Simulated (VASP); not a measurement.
# SrO (Fm-3m) in VASP: single point with LDA

Aim: the single point of SrO with LDA.

Everything below comes from runs of VASP 6.6.1. Logs are shortened: lines on timing, memory, paths and dates and some standing lists are left out, and cuts for length are marked.

## 1. The cell of the first run

The structure is cubic, space group Fm-3m (No. 225). The conventional cell has a = 5.065 Å, b = 5.065 Å, c = 5.065 Å, α = 90.00°, β = 90.00°, γ = 90.00°. Sr (site symmetry m-3m) has 6 O at 2.53 Å within 3.3 Å. O (site symmetry m-3m) has 6 Sr at 2.53 Å within 3.3 Å.

## 2. Single point, LDA

The input, INCAR:

```
ALGO     = Normal         # electronic algorithm
EDIFF    = 1E-6           # SCF threshold, eV
ENCUT    = 600            # plane-wave cutoff, eV
GGA_COMPAT= False        
ISIF     = 2              # what is computed and relaxed
ISMEAR   = 0              # smearing method
LASPH    = True           # aspherical terms in the spheres
LCHARG   = False          # write CHGCAR
LREAL    = False          # projectors in reciprocal space
LWAVE    = False          # write WAVECAR
NBANDS   = 15             # bands
NELM     = 120            # most SCF steps
PREC     = Accurate       # precision mode
SIGMA    = 0.02           # smearing width, eV
```

The input, KPOINTS:

```
k-points
0
Gamma
  8 8 8
```

The input, POSCAR:

```
SrO
1.0
    0.0000000000      2.5323343991      2.5323343991
    2.5323343991      0.0000000000      2.5323343991
    2.5323343991      2.5323343991      0.0000000000
Sr O
1 1
Direct
    0.0000000000      0.0000000000      0.0000000000
    0.5000000000      0.5000000000      0.5000000000
```

Potentials or basis: VASP PAW LDA potentials, release 64 (Sr_sv, O).

The run is started by

```sh
cat potpaw_LDA.64/Sr_sv/POTCAR potpaw_LDA.64/O/POTCAR > POTCAR
mpirun -np 1 vasp_std > vasp.out
```

OUTCAR:

```text
EDIFF = 1E-6
   ENCUT = 600
   ISIF = 2
   ISMEAR = 0
   LASPH = True
   LREAL = False
   NELM = 120
   PREC = Accurate

 ion  position               nearest neighbor table
   1  0.000  0.000  0.000-   2 2.53   2 2.53   2 2.53   2 2.53   2 2.53   2 2.53
   2  0.500  0.500  0.500-   1 2.53   1 2.53   1 2.53   1 2.53   1 2.53   1 2.53

  LATTYP: Found a face centered cubic cell.
 ALAT       =     5.0646687982

  Lattice vectors:

 A1 = (   0.0000000000,   2.5323343991,   2.5323343991)
 A2 = (   2.5323343991,   0.0000000000,   2.5323343991)
 A3 = (   2.5323343991,   2.5323343991,   0.0000000000)

Analysis of symmetry for initial positions (statically):
=====================================================================
 Subroutine PRICEL returns:
 Original cell was already a primitive cell.

 Routine SETGRP: Setting up the symmetry group for a
 face centered cubic supercell.

 Subroutine GETGRP returns: Found 48 space group operations
 (whereof 48 operations were pure point group operations)
 out of a pool of 48 trial point group operations.

The static configuration has the point symmetry O_h .

Analysis of symmetry for dynamics (positions and initial velocities):
=====================================================================
 Subroutine PRICEL returns:
 Original cell was already a primitive cell.

 Routine SETGRP: Setting up the symmetry group for a
 face centered cubic supercell.

 Subroutine GETGRP returns: Found 48 space group operations
 (whereof 48 operations were pure point group operations)
 out of a pool of 48 trial point group operations.

The dynamic configuration has the point symmetry O_h .

 Subroutine INISYM returns: Found 48 space group operations
 (whereof 48 operations are pure point group operations),
 and found     1 'primitive' translations

----------------------------------------------------------------------------------------

                                     Primitive cell

  volume of cell :      32.4783

  direct lattice vectors                    reciprocal lattice vectors
     0.000000000  2.532334399  2.532334399    -0.197446277  0.197446277  0.197446277
     2.532334399  0.000000000  2.532334399     0.197446277 -0.197446277  0.197446277
     2.532334399  2.532334399  0.000000000     0.197446277  0.197446277 -0.197446277

  length of vectors
     3.581261652  3.581261652  3.581261652     0.341986984  0.341986984  0.341986984

  position of ions in fractional coordinates (direct lattice)
     0.000000000  0.000000000  0.000000000
     0.500000000  0.500000000  0.500000000

  ion indices of the primitive-cell ions
   primitive index   ion index
                 1           1
                 2           2

----------------------------------------------------------------------------------------

 KPOINTS: k-points

Automatic generation of k-mesh.
 Grid dimensions read from file:
 generate k-points for:    8    8    8

 Generating k-lattice:

  Cartesian coordinates                     Fractional coordinates (reciprocal lattice)
    -0.024680785  0.024680785  0.024680785     0.125000000  0.000000000  0.000000000
     0.024680785 -0.024680785  0.024680785     0.000000000  0.125000000  0.000000000
     0.024680785  0.024680785 -0.024680785     0.000000000  0.000000000  0.125000000

  Length of vectors
     0.042748373  0.042748373  0.042748373

  Shift w.r.t. Gamma in fractional coordinates (k-lattice)
     0.000000000  0.000000000  0.000000000

 Subroutine IBZKPT returns following result:
 ===========================================

 Found     29 irreducible k-points:

 Following reciprocal coordinates:
            Coordinates               Weight
  0.000000  0.000000  0.000000      1.000000
  0.125000  0.000000  0.000000      8.000000
  0.250000  0.000000  0.000000      8.000000
  0.375000  0.000000  0.000000      8.000000
  0.500000  0.000000  0.000000      4.000000
  0.125000  0.125000  0.000000      6.000000
[... 16 lines left out ...]
  0.500000  0.250000  0.125000     48.000000
 -0.375000  0.250000  0.125000     24.000000
 [... further k-points ...]
   k-points           NKPTS =     29   k-points in BZ     NKDIM =     29   number of bands    NBANDS=     15
   number of dos      NEDOS =    301   number of ions     NIONS =      2
   total plane-waves  NPLWV =  27000
   dimension x,y,z NGX =    30 NGY =   30 NGZ =   30
   dimension x,y,z NGXF=    60 NGYF=   60 NGZF=   60
   ions per type =               1   1
   NGX,Y,Z   is equivalent  to a cutoff of  13.93, 13.93, 13.93 a.u.
   NGXF,Y,Z  is equivalent  to a cutoff of  27.85, 27.85, 27.85 a.u.
 SYSTEM =  unknown system
   PREC   = accura    normal or accurate (medium, high low for compatibility)
   ISTART =      0    job   : 0-new  1-cont  2-samecut
   ICHARG =      2    charge: 1-file 2-atom 10-const
   ISPIN  =      1    spin polarized calculation?
   LNONCOLLINEAR =      F non collinear calculations
   LSORBIT =      F    spin-orbit coupling
   LASPH  =      T    aspherical Exc in radial PAW
   ENCUT  =  600.0 eV  44.10 Ry    6.64 a.u.   7.15  7.15  7.15*2*pi/ulx,y,z
   NELM   =    120;   NELMIN=  2; NELMDL= -5     # of ELM steps
   EDIFF  = 0.1E-05   stopping-criterion for ELM
   LREAL  =      F    real-space projection
   EDIFFG = 0.1E-04   stopping-criterion for IOM
   NSW    =      0    number of steps for IOM
   IBRION =     -1    ionic relax: 0-MD 1-quasi-New 2-CG
   NFREE  =      0    steps in history (QN), initial steepest desc. (CG)
   ISIF   =      2    stress and relaxation
   ISYM   =      2    0-nonsym 1-usesym 2-fastsym
   POTIM  = 0.5000    time-step for ionic-motion
   TEBEG  =    0.0;   TEEND  =   0.0 temperature during run
   PSTRESS=    0.0 pullay stress
   NELECT =      16.0000    total number of electrons
   NUPDOWN=      -1.0000    fix difference up-down
   EMIN   =  10.00;   EMAX   =-10.00  energy-range for DOS
   EFERMI =   0.00;   METHOD = LEGACY
   ISMEAR =     0;   SIGMA  =   0.02  broadening in eV -4-tet -1-fermi 0-gaus
   EFERMI_NEDOS =   21; number of points for ismear=-14 and -15
   IALGO  =     38    algorithm
   IMIX   =      4    mixing-type and parameters
     AMIX     =   0.40;   BMIX     =  1.00
     AMIX_MAG =   1.60;   BMIX_MAG =  1.00
  volume/ion in A,a.u.               =      16.24       109.59
  Fermi-wavevector in a.u.,A,eV,Ry     =   1.292956  2.443333 22.745341  1.671735
  Thomas-Fermi vector in A             =   2.424632
   LORBIT       =      0    0 simple, 1 ext, 2 COOP (PROOUT), +10 PAW based schemes
   GGA     = CA    functional components
   LHFCALC =     F    Hartree Fock is set to
   AEXX    =    0.0000 exact exchange contribution
   IVDW    =     0    specifies the selected vdW correction
   LEPSILON=     F    determine dielectric tensor
   LRPA    =     F    only Hartree local field effects (RPA)
 non-spin polarized calculation
 Gauss-broadening in eV      SIGMA  =   0.02
  energy-cutoff  :      600.00
  volume of cell :       32.48
 maximum number of plane-waves:      1106
 NGX is ok and might be reduce to    30

 number of electron      15.9999999 magnetization

 Free energy of the ion-electron system (eV)
  ---------------------------------------------------
  ext. energy  EPLUGINS =         0.00000000
  ---------------------------------------------------
  free energy    TOTEN  =       -13.38882247 eV

  energy without entropy =      -13.38882247  energy(sigma->0) =      -13.38882247

 E-fermi :   1.7599     XC(G=0): -10.7424

 val. band max:        1.5692618452   @ k =   0.0000   0.0000   0.0000
 cond. band min:       4.6305712861   @ k =   0.5000   0.5000   0.0000
 fundamental gap:      3.0613094409
 Fermi energy:         1.7598915796

 k-point     1 :       0.0000    0.0000    0.0000
  band No.  band energies     occupation
      1     -30.3667      2.00000
      2     -13.2488      2.00000
      3     -12.0395      2.00000
      4     -12.0395      2.00000
      5     -12.0395      2.00000
      6       1.5693      2.00000
      7       1.5693      2.00000
      8       1.5693      2.00000
      9       5.7006      0.00000
     10       7.7676      0.00000
     11       7.7676      0.00000
     12       7.7676      0.00000
     13      10.0986      0.00000
     14      10.0986      0.00000
     15      14.2178      0.00000

 k-point     2 :       0.1250    0.0000    0.0000
  band No.  band energies     occupation
      1     -30.3413      2.00000
      2     -13.6609      2.00000
      3     -12.0537      2.00000
      4     -12.0537      2.00000
      5     -11.6863      2.00000
      6       1.0845      2.00000
      7       1.3495      2.00000
      8       1.3495      2.00000
      9       6.4259      0.00000
     10       7.6055      0.00000
     11       8.0949      0.00000
     12       8.0949      0.00000
     13      10.5446      0.00000
     14      10.5446      0.00000
     15      15.2904      0.00000

 k-point     3 :       0.2500    0.0000    0.0000
  band No.  band energies     occupation
      1     -30.2791      2.00000
      2     -14.3072      2.00000
      3     -12.0873      2.00000
      4     -12.0873      2.00000
      5     -11.1828      2.00000
      6       0.1984      2.00000
      7       0.8792      2.00000
      8       0.8792      2.00000
      9       7.5682      0.00000
     10       7.9922      0.00000
     11       8.9869      0.00000
     12       8.9869      0.00000
     13      11.6517      0.00000
     14      11.6517      0.00000
     15      17.4905      0.00000

 k-point     4 :       0.3750    0.0000    0.0000
  band No.  band energies     occupation
      1     -30.2157      2.00000
      2     -14.7919      2.00000
      3     -12.1202      2.00000
      4     -12.1202      2.00000
      5     -10.8410      2.00000
      6      -0.5043      2.00000
      7       0.4709      2.00000
      8       0.4709      2.00000
      9       7.9365      0.00000
     10       9.5295      0.00000
     11      10.0896      0.00000
     12      10.0896      0.00000
     13      13.0209      0.00000
     14      13.0209      0.00000
     15      17.5718      0.00000
[... 307 lines left out ...]
 k-point    22 :       0.3750    0.2500    0.1250
  band No.  band energies     occupation
      1     -30.2339      2.00000
      2     -14.3387      2.00000
      3     -12.3552      2.00000
      4     -12.1595      2.00000
      5     -11.2350      2.00000
      6       0.0044      2.00000
      7       0.8067      2.00000
      8       1.2952      2.00000
      9       6.5399      0.00000
     10       8.3136      0.00000
     11       9.9278      0.00000
     12      10.3478      0.00000
     13      11.8172      0.00000
     14      12.6941      0.00000
     15      18.5300      0.00000

 k-point    23 :       0.5000    0.2500    0.1250
  band No.  band energies     occupation
      1     -30.1836      2.00000
      2     -14.5355      2.00000
      3     -12.4837      2.00000
      4     -12.2498      2.00000
      5     -11.1597      2.00000
      6      -0.0635      2.00000
      7       0.5564      2.00000
      8       1.0401      2.00000
      9       7.0940      0.00000
     10       8.9061      0.00000
     11      10.7596      0.00000
     12      10.8518      0.00000
     13      13.0316      0.00000
     14      14.0080      0.00000
     15      16.1997      0.00000

 k-point    24 :      -0.3750    0.2500    0.1250
  band No.  band energies     occupation
      1     -30.1626      2.00000
      2     -14.6139      2.00000
      3     -12.5110      2.00000
      4     -12.3166      2.00000
      5     -11.1285      2.00000
      6      -0.1097      2.00000
      7       0.6486      2.00000
      8       0.7517      2.00000
      9       7.9835      0.00000
     10       8.3515      0.00000
     11      11.2248      0.00000
     12      11.3168      0.00000
     13      13.6073      0.00000
     14      14.9075      0.00000
     15      15.2673      0.00000

 [... further k-points ...]

------------------------ aborting loop because EDIFF is reached ----------------------------------------

  FORCE on cell =-STRESS in cart. coord.  units (eV):
  Direction    XX          YY          ZZ          XY          YZ          ZX
  --------------------------------------------------------------------------------------
  -------------------------------------------------------------------------------------
  Total        0.1430518      0.1430518      0.1430518      0.0000000      0.0000000      0.0000000
  in kB        7.0568465      7.0568465      7.0568465      0.0000000      0.0000000      0.0000000
  external PRESSURE =       7.0568465 kB  Pullay stress =       0.0000000 kB

 VOLUME and BASIS-vectors are now :
 -----------------------------------------------------------------------------
  energy-cutoff  :      600.00
  volume of cell :       32.48
      direct lattice vectors                 reciprocal lattice vectors
     0.000000000  2.532334399  2.532334399    -0.197446277  0.197446277  0.197446277
     2.532334399  0.000000000  2.532334399     0.197446277 -0.197446277  0.197446277
     2.532334399  2.532334399  0.000000000     0.197446277  0.197446277 -0.197446277

 POSITION                                       TOTAL-FORCE (eV/Angst)
 -----------------------------------------------------------------------------------
      0.00000      0.00000      0.00000         0.000000      0.000000      0.000000
      2.53233      2.53233      2.53233        -0.000000     -0.000000     -0.000000
 -----------------------------------------------------------------------------------
    total drift:                                0.000000      0.000000      0.000000

  FREE ENERGIE OF THE ION-ELECTRON SYSTEM (eV)
  ---------------------------------------------------
  free  energy   TOTEN  =       -13.3888224728 eV

  energy  without entropy=      -13.3888224728  energy(sigma->0) =      -13.38882247
```

Wall time 16 s (1 thread of Intel Xeon (Emerald Rapids), shared host); peak memory 0.16 GiB.

Results:

| Quantity | Value |
| --- | --- |
| Free energy | -13.3888 eV |
| Pressure | 0.7 GPa |
| Band gap on the k mesh | 3.06 eV (least direct gap 3.11 eV) |

A k mesh can miss the band edges.
